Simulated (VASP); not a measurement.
# ZnH12Cl2O6: single point with PBE+D3(BJ)

System: ZnH12Cl2O6.

```
O H Zn Cl
1.0
     6.26583    0.00000    0.00000
     0.00000    6.26583    0.00000
     0.00000    0.00000    6.26583
O H Zn Cl
6 12 1 2
Direct
  0.75387 0.85853 0.17321
  0.30821 0.13706 0.33975
  0.85082 0.18033 0.94431
  0.56045 0.46789 0.07579
  0.20540 0.94336 0.01270
  0.20063 0.57482 0.38724
  0.74480 0.96511 0.05476
  0.66609 0.73223 0.14072
  0.23489 0.05500 0.44620
  0.30928 0.07689 0.18331
  0.80093 0.29161 0.04181
  0.83408 0.23802 0.79560
  0.45249 0.51759 0.18269
  0.49004 0.48840 0.94353
  0.30915 0.90247 0.90274
  0.10612 0.05473 0.94353
  0.09252 0.55670 0.27819
  0.22369 0.41738 0.41144
  0.60535 0.00667 0.41340
  0.55884 0.78998 0.68709
  0.74528 0.32913 0.48954
```

```yaml
Program: VASP 6.6.1
Task: single point
Functional: PBE
Dispersion: D3(BJ)
Potentials_or_basis: VASP PAW PBE potentials, release 64 (O, H, Zn, Cl)
Cutoff: 520 eV
k_mesh: 1 × 1 × 1
Occupations: fermi-dirac, width 0.02 eV
Spin: no spin polarisation
Dipole_correction: no
Further_INCAR_settings: ALGO = Normal; EDIFF = 1e-06; NBANDS = 53
```

The pressure is 1.3 GPa. The largest force is 1.830 eV/Å and the dispersion energy per atom is -0.057 eV.

Forces in eV/Å, atoms in the order of the input:
```
O   -0.530  0.321  0.738
O    1.584  0.771 -0.256
O    0.677  0.006 -0.772
O   -0.310  0.585  1.706
O   -0.309  1.250 -0.956
O    0.436 -1.495 -0.336
H    0.518 -0.186 -0.402
H    0.258 -0.436 -0.529
H   -0.847 -0.839 -0.249
H   -1.561 -0.586  0.749
H   -0.179  0.255 -0.111
H   -0.267 -0.204  0.502
H    0.194 -0.531 -0.001
H   -0.479  0.257 -1.552
H    0.180 -0.151 -0.389
H    0.413 -1.128  0.897
H   -0.556  0.669 -0.219
H    0.249  1.054  0.244
Zn   0.525  0.493  0.575
Cl  -0.389  0.082  0.219
Cl   0.393 -0.187  0.142
```

Stress tensor (GPa, compression positive):
```
1.49 1.10 1.45
1.10 0.23 0.01
1.45 0.01 2.14
```

Levels at points of the mesh, in eV from the Fermi level:
```tsv
k point	band 34	band 35	band 36	band 37	band 38	band 39	band 40	band 41
(0.00, 0.00, 0.00)	-1.17	-0.94	-0.79	-0.55	3.38	5.98	6.48	7.19
```

It took 53 s on 1 thread of Intel Xeon 8481C, on a shared host, peak memory 0.32 GiB.

Caveat: the k points lie up to 1.00 Å⁻¹ apart, too coarse for converged energies, forces and pressures; the atoms stand as in a frame of molecular dynamics.
